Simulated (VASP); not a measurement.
Wanted: the native input for a VASP 6.6.1 run.

- Task: single point
- Functional: PBE
- Dispersion: D3(BJ)
- Potentials or basis: VASP PAW PBE potentials, release 64 (Pt, S)
- Cutoff: 400 eV
- k mesh: 11 × 11 × 1
- Occupations: gaussian, width 0.02 eV
- Spin: no spin polarisation
- Dipole correction: yes
- Further INCAR settings: ALGO = Normal; EDIFF = 1e-06; NBANDS = 18; NELMDL = -8

The structure of PtS2 lies in POSCAR:

```
PtS2
1.0
    3.5413046994      0.0000000000      0.0000000000
   -1.7706523497      3.0668598322      0.0000000000
    0.0000000000      0.0000000000     32.0000000000
Pt S
1 2
Direct
    0.0000000000      0.0000000000      0.5000000000
    0.3333333333      0.6666666667      0.5388106066
    0.6666666667      0.3333333333      0.4611893934
```

One way to write it, as run:

INCAR

```
SYSTEM = PtS2
ALGO = Normal ; DIPOL = 0.5 0.5 0.500
EDIFF = 1E-6 ; ENCUT = 400
GGA = PE ; GGA_COMPAT = .False.
IDIPOL = 3 ; ISIF = 2
ISMEAR = 0 ; IVDW = 12
LASPH = .True. ; LCHARG = .True.
LDIPOL = .True. ; LELF = .True.
LREAL = .False. ; LVACPOTAV = .True.
LVHAR = .True. ; LWAVE = .False.
NBANDS = 18 ; NELM = 120
NELMDL = -8 ; PREC = Accurate
SIGMA = 0.02
```

KPOINTS

```
k-points
0
Gamma
  11 11 1
  0 0 0
```

Potentials or basis: VASP PAW PBE potentials, release 64 (Pt, S).

Run with:

```bash
$ cat potpaw_PBE.64/Pt/POTCAR potpaw_PBE.64/S/POTCAR > POTCAR
$ mpirun -np 1 vasp_std > vasp.out
```

It gave:

- Largest force: 0.040 eV/Å
- Band gap on the k mesh: 1.89 eV (least direct gap 2.00 eV)
- Dispersion energy per atom: -0.276 eV

Caveat: spin-orbit coupling is left out, which moves the levels of the heavy elements.

It took 88 s on 1 thread of Intel(R) Xeon(R) Platinum 8375C CPU @ 2.90GHz (Ice Lake), on a shared host, peak memory 0.36 GiB.
